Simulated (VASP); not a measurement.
ZrZnN:

```
Zr Zn N
1.0
     3.56454    0.00000    0.00000
    -1.78227    3.08699    0.00000
     0.00000    0.00000    3.56037
Zr Zn N
1 1 1
Direct
  0.00000 0.00000 0.50000
  0.33333 0.66667 0.00000
  0.66667 0.33333 0.50000
```

The cell was generated, and may not be a known phase.

- Program: VASP 6.6.1
- Task: relaxation of cell and atoms
- Functional: PBE
- Potentials or basis: VASP PAW PBE potentials, release 64 (Zr_sv, Zn, N_h)
- Cutoff: 1330 eV
- k mesh: 6 × 6 × 6
- Occupations: gaussian, width 0.1 eV
- Spin: no spin polarisation

At the start: pressure 29.1 GPa; volume 13.06 Å³/atom.

Where does the relaxation end?

Over 9 steps the energy falls by 379.4 meV/atom and the volume is 17.56 Å³/atom (+34.5 %); space group P-6m2 (No. 187, to 0.1 Å) before and after.

Step by step:
```
step  energy change (eV)  largest force (eV/Å)  pressure (GPa)  volume (Å³)
   1              0.0000                0.0000           29.07        39.18
   2             -0.2957                0.0000          -13.87        54.18
   3             -0.6146                0.0000           -1.58        46.96
   4             -0.9192                0.0000           -0.56        48.38
   5             -1.1095                0.0000            4.62        50.34
   6             -1.0992                0.0000           -4.17        55.94
   7             -1.1377                0.0000            0.15        52.83
   8             -1.1377                0.0000            0.23        52.78
   9             -1.1383                0.0000           -0.03        52.68
```

Final structure:
```
Zr Zn N
1.0
     3.58249    0.00000    0.00000
    -1.79125    3.10253    0.00000
     0.00000    0.00000    4.73923
Zr Zn N
1 1 1
Direct
  0.00000 0.00000 0.50000
  0.33333 0.66667 0.00000
  0.66667 0.33333 0.50000
```

Caveat: the volume moved by over 15 % at a fixed basis, so the end points are rough.

Timing: the PBE cell relaxation behind this (3 atoms in its input) took 5.5 min of wall time on one MPI rank of AMD EPYC 9R45 (Zen 5). Command: `mpirun -np 1 vasp_std > vasp.out`. The host was shared with other jobs.
